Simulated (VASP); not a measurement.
Here is a VASP 6.6.1 calculation.

The input INCAR:

```
ALGO = Normal ; EDIFF = 1E-6
ENCUT = 500 ; GGA = PE
GGA_COMPAT = F ; ISIF = 2
ISMEAR = 0 ; LASPH = T
LCHARG = F ; LREAL = F
LWAVE = F ; NBANDS = 38
NELM = 120 ; PREC = Accurate
SIGMA = 0.15
```

KPOINTS

```
k-points
0
Gamma
  3 3 2
```

The input POSCAR:

```
NbWS5
1.0
    4.2847635034      0.0000000000      0.0000000000
    0.0000000000      4.2847635034      0.0000000000
    0.0000000000      0.0000000000      6.1260164347
Nb W S
1 1 5
Direct
    0.0000000000      0.0000000000      0.5000000000
    0.5000000000      0.5000000000      0.0000000000
    0.0000000000      0.5000000000      0.2626983640
    0.0000000000      0.5000000000      0.7373016360
    0.5000000000      0.0000000000      0.2626983640
    0.5000000000      0.0000000000      0.7373016360
    0.0000000000      0.0000000000      0.0000000000
```

Potentials or basis: VASP PAW PBE potentials, release 64 (Nb_sv, W_sv, S).

The run is started by

```console
$ cat potpaw_PBE.64/Nb_sv/POTCAR potpaw_PBE.64/W_sv/POTCAR potpaw_PBE.64/S/POTCAR > POTCAR
$ mpirun -np 1 vasp_std > vasp.out
```

**Question.** Predict the largest force.

**Answer.** 0.030 eV/Å.

**Question.** Estimate the band gap on the k mesh.

**Answer.** Zero (an odd number of electrons rules out a gap without spin polarisation).

Forces in eV/Å, atoms in the order of the input:
```
Nb   0.000  0.000  0.000
W    0.000  0.000  0.000
S    0.000  0.000 -0.030
S    0.000  0.000  0.030
S    0.000  0.000 -0.030
S    0.000  0.000  0.030
S    0.000  0.000  0.000
```

Caveat: the k points lie up to 0.51 Å⁻¹ apart, too coarse for converged energies and pressures of a metal; spin-orbit coupling is left out, which moves the levels of the heavy elements; an odd number of electrons without spin polarisation forces a metal; a magnetic or distorted state may lie lower.

Time and hardware: the PBE single point behind this (7 atoms in its input) took 33 s of wall time on one MPI rank of Intel Xeon 8481C. The host was shared, so the time is rough.
